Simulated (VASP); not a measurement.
Wanted: the native input for a VASP 6.6.1 run.

```yaml
Task: single point
Functional: LDA
Potentials_or_basis: VASP PAW LDA potentials, release 64 (La, Bi_d)
Cutoff: 500 eV
k_mesh: 6 × 6 × 6
Occupations: methfessel-paxton, width 0.1 eV
Spin: no spin polarisation
Dipole_correction: no
Further_INCAR_settings: ALGO = Normal; EDIFF = 1e-06; NBANDS = 20
```

The structure of LaBi lies in POSCAR:

```
LaBi
1.0
    0.0000000000      3.2538736816      3.2538736816
    3.2538736816      0.0000000000      3.2538736816
    3.2538736816      3.2538736816      0.0000000000
La Bi
1 1
Direct
    0.0000000000      0.0000000000      0.0000000000
    0.5000000000      0.5000000000      0.5000000000
```

These files were run (other wordings do the same):

INCAR

```
SYSTEM = LaBi
ALGO = Normal ; EDIFF = 1E-6
ENCUT = 500 ; GGA = CA
GGA_COMPAT = .False. ; ISIF = 2
ISMEAR = 1 ; LASPH = .True.
LCHARG = .False. ; LMAXMIX = 6
LREAL = .False. ; LWAVE = .False.
NBANDS = 20 ; NELM = 200
PREC = Accurate ; SIGMA = 0.1
```

KPOINTS

```
k-points
0
Gamma
  6 6 6
  0 0 0
```

Potentials or basis: VASP PAW LDA potentials, release 64 (La, Bi_d).

The run is started by

```console
$ cat potpaw_LDA.64/La/POTCAR potpaw_LDA.64/Bi_d/POTCAR > POTCAR
$ mpirun -np 1 vasp_std > vasp.out
```

Results of the run:

- Pressure: 0.0 GPa
- Band gap on the k mesh: zero (bands 13 and 14 overlap by 0.50 eV)

Caveat: spin-orbit coupling is left out, which moves the levels of the heavy elements.

Wall time 19 s on 1 thread of Intel(R) Xeon(R) Processor (Emerald Rapids), on a shared host, peak memory 0.19 GiB.
